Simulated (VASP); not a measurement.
# ZnS (P3m1) in VASP: a series of runs

The runs below take ZnS through single point, with r2SCAN.

Everything below comes from runs of VASP 6.6.1. Logs are shortened: lines on timing, memory, paths and dates and some standing lists are left out, and cuts for length are marked.

## (1) The cell of the first run

It takes space group P3m1 (No. 156, trigonal). Conventional cell: a = 3.811 Å, b = 3.811 Å, c = 13.468 Å, α = 90.00°, β = 90.00°, γ = 120.00°. Zn (site symmetry 3m) has 3 S at 2.31 Å within 3.1 Å. Within 3.1 Å of Zn (site symmetry 3m) lie 4 S at 2.31 to 2.40 Å. Within 3.1 Å of Zn (site symmetry 3m) lie 4 S at 2.31 to 2.40 Å. Zn (site symmetry 3m) has 4 S at 2.31 to 2.40 Å within 3.1 Å. S (site symmetry 3m) has 3 Zn at 2.31 Å within 3.1 Å. Within 3.1 Å of S (site symmetry 3m) lie 4 Zn at 2.31 to 2.40 Å. S (site symmetry 3m) has 4 Zn at 2.31 to 2.40 Å within 3.1 Å. Within 3.1 Å of S (site symmetry 3m) lie 4 Zn at 2.31 to 2.40 Å.

## (2) Single point, r2SCAN (the distance across one plane changed)

Contents of POSCAR:

```
ZnS
1.0
   -3.8109987816      0.0000000000      0.0000000000
   -1.9054993908     -3.3004217586      0.0000000000
    0.0000000000      0.0000000000     13.4680000000
Zn S
4 4
Direct
    0.3333333333      0.3333333333      0.8366464954
    0.3333333333      0.3333333333      0.3737715325
    0.6666666667      0.6666666667      0.1423340511
    0.6666666667      0.6666666667      0.6052090140
    0.3333333333      0.3333333333      0.0891034304
    0.3333333333      0.3333333333      0.5519783932
    0.6666666667      0.6666666667      0.3205409118
    0.6666666667      0.6666666667      0.7834158747
```

Contents of INCAR.step1:

```
SYSTEM = ZnS
ALGO = Normal ; EDIFF = 1E-4
ENCUT = 520 ; GGA = PE
ISMEAR = 0 ; LASPH = .True.
LCHARG = .False. ; LREAL = .False.
LWAVE = .True. ; NBANDS = 46
NELM = 80 ; PREC = Accurate
SIGMA = 0.05
```

Contents of INCAR.step2:

```
SYSTEM = ZnS
ALGO = Normal ; EDIFF = 1E-7
ENCUT = 520 ; ISIF = 2
ISMEAR = 0 ; ISTART = 1
LASPH = .True. ; LCHARG = .False.
LMIXTAU = .True. ; LREAL = .False.
LWAVE = .False. ; METAGGA = R2SCAN
NBANDS = 46 ; NELM = 80
PREC = Accurate ; SIGMA = 0.05
```

Contents of KPOINTS:

```
k-points
0
Gamma
  7 7 2
  0 0 0
```

Potentials or basis: VASP PAW PBE potentials, release 64 (Zn, S).

The run is started by

```console
> cat potpaw_PBE.64/Zn/POTCAR potpaw_PBE.64/S/POTCAR > POTCAR
> cp INCAR.step1 INCAR
> mpirun -np 1 vasp_std > vasp.out
> cp INCAR.step2 INCAR
> mpirun -np 1 vasp_std > vasp.out
```

OUTCAR:

```text
SYSTEM = ZnS
   EDIFF = 1E-7
   ENCUT = 520
   ISIF = 2
   ISMEAR = 0
   ISTART = 1
   LASPH = .True.
   LREAL = .False.
   METAGGA = R2SCAN
   NELM = 80
   PREC = Accurate

 ion  position               nearest neighbor table
   1  0.333  0.333  0.837-   8 2.31   8 2.31   8 2.31
   2  0.333  0.333  0.374-   7 2.31   7 2.31   7 2.31   6 2.40
   3  0.667  0.667  0.142-   5 2.31   5 2.31   5 2.31   7 2.40
   4  0.667  0.667  0.605-   6 2.31   6 2.31   6 2.31   8 2.40
   5  0.333  0.333  0.089-   3 2.31   3 2.31   3 2.31
   6  0.333  0.333  0.552-   4 2.31   4 2.31   4 2.31   2 2.40
   7  0.667  0.667  0.321-   2 2.31   2 2.31   2 2.31   3 2.40
   8  0.667  0.667  0.783-   1 2.31   1 2.31   1 2.31   4 2.40

  LATTYP: Found a hexagonal cell.
 ALAT       =     3.8109987816
 C/A-ratio  =     3.5339817124

  Lattice vectors:

 A1 = (   1.9054993908,   3.3004217586,   0.0000000000)
 A2 = (  -3.8109987816,   0.0000000000,   0.0000000000)
 A3 = (   0.0000000000,   0.0000000000,  13.4680000000)

Analysis of symmetry for initial positions (statically):
=====================================================================
 Subroutine PRICEL returns:
 Original cell was already a primitive cell.

 Routine SETGRP: Setting up the symmetry group for a
 hexagonal supercell.

 Subroutine GETGRP returns: Found  6 space group operations
 (whereof  6 operations were pure point group operations)
 out of a pool of 24 trial point group operations.

The static configuration has the point symmetry C_3v.

Analysis of symmetry for dynamics (positions and initial velocities):
=====================================================================
 Subroutine PRICEL returns:
 Original cell was already a primitive cell.

 Routine SETGRP: Setting up the symmetry group for a
 hexagonal supercell.

 Subroutine GETGRP returns: Found  6 space group operations
 (whereof  6 operations were pure point group operations)
 out of a pool of 24 trial point group operations.

The dynamic configuration has the point symmetry C_3v.

 Subroutine INISYM returns: Found  6 space group operations
 (whereof  6 operations are pure point group operations),
 and found     1 'primitive' translations

----------------------------------------------------------------------------------------

                                     Primitive cell

  volume of cell :     169.3992

  direct lattice vectors                    reciprocal lattice vectors
    -3.810998782  0.000000000  0.000000000    -0.262398405  0.151495789  0.000000000
    -1.905499391 -3.300421759  0.000000000     0.000000000 -0.302991579  0.000000000
     0.000000000  0.000000000 13.468000000     0.000000000  0.000000000  0.074250074

  length of vectors
     3.810998782  3.810998782 13.468000000     0.302991579  0.302991579  0.074250074

  position of ions in fractional coordinates (direct lattice)
     0.333333333  0.333333333  0.836646495
     0.333333333  0.333333333  0.373771533
     0.666666667  0.666666667  0.142334051
     0.666666667  0.666666667  0.605209014
     0.333333333  0.333333333  0.089103430
     0.333333333  0.333333333  0.551978393
     0.666666667  0.666666667  0.320540912
     0.666666667  0.666666667  0.783415875

  ion indices of the primitive-cell ions
   primitive index   ion index
                 1           1
                 2           2
                 3           3
                 4           4
                 5           5
                 6           6
                 7           7
                 8           8

----------------------------------------------------------------------------------------

 KPOINTS: k-points

Automatic generation of k-mesh.
 Grid dimensions read from file:
 generate k-points for:    7    7    2

 Generating k-lattice:

  Cartesian coordinates                     Fractional coordinates (reciprocal lattice)
    -0.037485486  0.021642256  0.000000000     0.142857143  0.000000000  0.000000000
     0.000000000 -0.043284511  0.000000000     0.000000000  0.142857143  0.000000000
     0.000000000  0.000000000  0.037125037     0.000000000  0.000000000  0.500000000

  Length of vectors
     0.043284511  0.043284511  0.037125037

  Shift w.r.t. Gamma in fractional coordinates (k-lattice)
     0.000000000  0.000000000  0.000000000

 Subroutine IBZKPT returns following result:
 ===========================================

 Found     16 irreducible k-points:

 Following reciprocal coordinates:
            Coordinates               Weight
  0.000000  0.000000  0.000000      1.000000
  0.142857  0.000000  0.000000      6.000000
  0.285714  0.000000  0.000000      6.000000
  0.428571  0.000000  0.000000      6.000000
  0.285714  0.142857  0.000000      6.000000
  0.428571  0.142857  0.000000     12.000000
[... 8 lines left out ...]
 -0.428571  0.142857  0.500000      6.000000
 -0.428571  0.285714  0.500000      6.000000
   k-points           NKPTS =     16   k-points in BZ     NKDIM =     16   number of bands    NBANDS=     46
   number of dos      NEDOS =    301   number of ions     NIONS =      8
   total plane-waves  NPLWV =  78400
   dimension x,y,z NGX =    28 NGY =   28 NGZ =  100
   dimension x,y,z NGXF=    56 NGYF=   56 NGZF=  200
   ions per type =               4   4
   NGX,Y,Z   is equivalent  to a cutoff of  12.21, 12.21, 12.34 a.u.
   NGXF,Y,Z  is equivalent  to a cutoff of  24.43, 24.43, 24.69 a.u.
 SYSTEM =  ZnS
   PREC   = accura    normal or accurate (medium, high low for compatibility)
   ISTART =      1    job   : 0-new  1-cont  2-samecut
   ICHARG =      0    charge: 1-file 2-atom 10-const
   ISPIN  =      1    spin polarized calculation?
   LNONCOLLINEAR =      F non collinear calculations
   LSORBIT =      F    spin-orbit coupling
   LASPH  =      T    aspherical Exc in radial PAW
   ENCUT  =  520.0 eV  38.22 Ry    6.18 a.u.   7.09  7.09 25.04*2*pi/ulx,y,z
   NELM   =     80;   NELMIN=  2; NELMDL=  0     # of ELM steps
   EDIFF  = 0.1E-06   stopping-criterion for ELM
   LREAL  =      F    real-space projection
   EDIFFG = 0.1E-05   stopping-criterion for IOM
   NSW    =      0    number of steps for IOM
   IBRION =     -1    ionic relax: 0-MD 1-quasi-New 2-CG
   NFREE  =      0    steps in history (QN), initial steepest desc. (CG)
   ISIF   =      2    stress and relaxation
   ISYM   =      2    0-nonsym 1-usesym 2-fastsym
   POTIM  = 0.5000    time-step for ionic-motion
   TEBEG  =    0.0;   TEEND  =   0.0 temperature during run
   PSTRESS=    0.0 pullay stress
   NELECT =      72.0000    total number of electrons
   NUPDOWN=      -1.0000    fix difference up-down
   EMIN   =  10.00;   EMAX   =-10.00  energy-range for DOS
   EFERMI =   0.00;   METHOD = LEGACY
   ISMEAR =     0;   SIGMA  =   0.05  broadening in eV -4-tet -1-fermi 0-gaus
   EFERMI_NEDOS =   21; number of points for ismear=-14 and -15
   IALGO  =     38    algorithm
   IMIX   =      4    mixing-type and parameters
     AMIX     =   0.40;   BMIX     =  1.00
     AMIX_MAG =   1.60;   BMIX_MAG =  1.00
  volume/ion in A,a.u.               =      21.17       142.90
  Fermi-wavevector in a.u.,A,eV,Ry     =   1.230879  2.326023 20.613671  1.515062
  Thomas-Fermi vector in A             =   2.365710
   LORBIT       =      0    0 simple, 1 ext, 2 COOP (PROOUT), +10 PAW based schemes
   METAGGA = R2SCAN    functional components
   LHFCALC =     F    Hartree Fock is set to
   AEXX    =    0.0000 exact exchange contribution
   IVDW    =     0    specifies the selected vdW correction
   LEPSILON=     F    determine dielectric tensor
   LRPA    =     F    only Hartree local field effects (RPA)
 non-spin polarized calculation
 Gauss-broadening in eV      SIGMA  =   0.05
  energy-cutoff  :      520.00
  volume of cell :      169.40
 maximum number of plane-waves:      4590
   NGX = 15   NGY = 15   NGZ = 51

 number of electron      71.9999968 magnetization

 Free energy of the ion-electron system (eV)
  ---------------------------------------------------
  ext. energy  EPLUGINS =         0.00000000
  ---------------------------------------------------
  free energy    TOTEN  =       -74.43733232 eV

  energy without entropy =      -74.43733232  energy(sigma->0) =      -74.43733232

 E-fermi :   2.4430     XC(G=0):  -9.8659

 val. band max:        2.2014219974   @ k =   0.0000   0.0000   0.0000
 cond. band min:       3.1819636501   @ k =   0.0000   0.0000   0.0000
 fundamental gap:      0.9805416527
 Fermi energy:         2.4430171037

 k-point     1 :       0.0000    0.0000    0.0000
  band No.  band energies     occupation
      1     -13.0735      2.00000
      2     -12.3252      2.00000
      3     -11.5463      2.00000
      4     -10.4865      2.00000
      5      -6.2335      2.00000
      6      -6.2335      2.00000
[... 38 lines left out ...]
     45       8.2286      0.00000
     46       8.2381      0.00000

 k-point     2 :       0.1429    0.0000    0.0000
  band No.  band energies     occupation
      1     -12.9512      2.00000
      2     -12.2114      2.00000
      3     -11.4331      2.00000
      4     -10.3746      2.00000
      5      -6.2278      2.00000
      6      -6.1954      2.00000
[... 38 lines left out ...]
     45       8.1055      0.00000
     46       8.7849      0.00000

 k-point     3 :       0.2857    0.0000    0.0000
  band No.  band energies     occupation
      1     -12.6521      2.00000
      2     -11.9368      2.00000
      3     -11.1602      2.00000
      4     -10.1051      2.00000
      5      -6.1870      2.00000
      6      -6.1107      2.00000
[... 38 lines left out ...]
     45       8.8600      0.00000
     46       9.1012      0.00000

 k-point     4 :       0.4286    0.0000    0.0000
  band No.  band energies     occupation
      1     -12.3811      2.00000
      2     -11.6943      2.00000
      3     -10.9188      2.00000
      4      -9.8673      2.00000
      5      -6.1221      2.00000
      6      -6.0477      2.00000
[... 528 lines left out ...]
     45       8.5054      0.00000
     46       9.0951      0.00000

 k-point    15 :      -0.4286    0.1429    0.5000
  band No.  band energies     occupation
      1     -12.3048      2.00000
      2     -11.6267      2.00000
      3     -10.8513      2.00000
      4      -9.8009      2.00000
      5      -6.0733      2.00000
      6      -6.0107      2.00000
[... 38 lines left out ...]
     45       8.3489      0.00000
     46       8.8896      0.00000

 k-point    16 :      -0.4286    0.2857    0.5000
  band No.  band energies     occupation
      1     -12.2735      2.00000
      2     -11.5985      2.00000
      3     -10.8232      2.00000
      4      -9.7731      2.00000
      5      -6.0638      2.00000
      6      -5.8907      2.00000
[... 38 lines left out ...]
     45       9.1249      0.00000
     46       9.2105      0.00000

------------------------ aborting loop because EDIFF is reached ----------------------------------------

  FORCE on cell =-STRESS in cart. coord.  units (eV):
  Direction    XX          YY          ZZ          XY          YZ          ZX
  --------------------------------------------------------------------------------------
  -------------------------------------------------------------------------------------
  Total       -0.1983298     -0.1983298     -3.2474692      0.0000000      0.0000000      0.0000000
  in kB       -1.8758031     -1.8758031    -30.7145576      0.0000000      0.0000000      0.0000000
  external PRESSURE =     -11.4887213 kB  Pullay stress =       0.0000000 kB

 VOLUME and BASIS-vectors are now :
 -----------------------------------------------------------------------------
  energy-cutoff  :      520.00
  volume of cell :      169.40
      direct lattice vectors                 reciprocal lattice vectors
    -3.810998782  0.000000000  0.000000000    -0.262398405  0.151495789  0.000000000
    -1.905499391 -3.300421759  0.000000000     0.000000000 -0.302991579  0.000000000
     0.000000000  0.000000000 13.468000000     0.000000000  0.000000000  0.074250074

 POSITION                                       TOTAL-FORCE (eV/Angst)
 -----------------------------------------------------------------------------------
     -1.90550     -1.10014     11.26796         0.000000     -0.000000      0.448923
     -1.90550     -1.10014      5.03395        -0.000000      0.000000     -0.192252
     -3.81100     -2.20028      1.91696        -0.000000     -0.000000     -0.227015
     -3.81100     -2.20028      8.15096         0.000000      0.000000     -0.193365
     -1.90550     -1.10014      1.20005         0.000000     -0.000000     -0.852575
     -1.90550     -1.10014      7.43404         0.000000     -0.000000      0.180609
     -3.81100     -2.20028      4.31705         0.000000     -0.000000      0.194569
     -3.81100     -2.20028     10.55105         0.000000     -0.000000      0.641105
 -----------------------------------------------------------------------------------
    total drift:                                0.000003      0.000002      0.024894

  FREE ENERGIE OF THE ION-ELECTRON SYSTEM (eV)
  ---------------------------------------------------
  free  energy   TOTEN  =       -74.4373323226 eV

  energy  without entropy=      -74.4373323226  energy(sigma->0) =      -74.43733232
```

Run time: 5.8 min. Hardware: 1 thread of Intel Xeon Platinum 8559C (Emerald Rapids), shared host; peak memory 0.34 GiB.

What came out:

* Free energy: -74.4373 eV
* Pressure: -1.1 GPa
* Largest force: 0.853 eV/Å
* Band gap on the k mesh: 0.98 eV

Forces on the atoms (eV/Å):
```
Zn   0.000  0.000  0.449
Zn   0.000  0.000 -0.192
Zn   0.000  0.000 -0.227
Zn   0.000  0.000 -0.193
S    0.000  0.000 -0.853
S    0.000  0.000  0.181
S    0.000  0.000  0.195
S    0.000  0.000  0.641
```

Caveat: the cell differs from its parent crystal (the distance across one plane changed); the PAW data sets were made with another functional, which shifts forces and pressure a little.

(Continued in part 2 of 2.)

The gap in the log of VASP goes by the Fermi energy; the results here count the filled bands.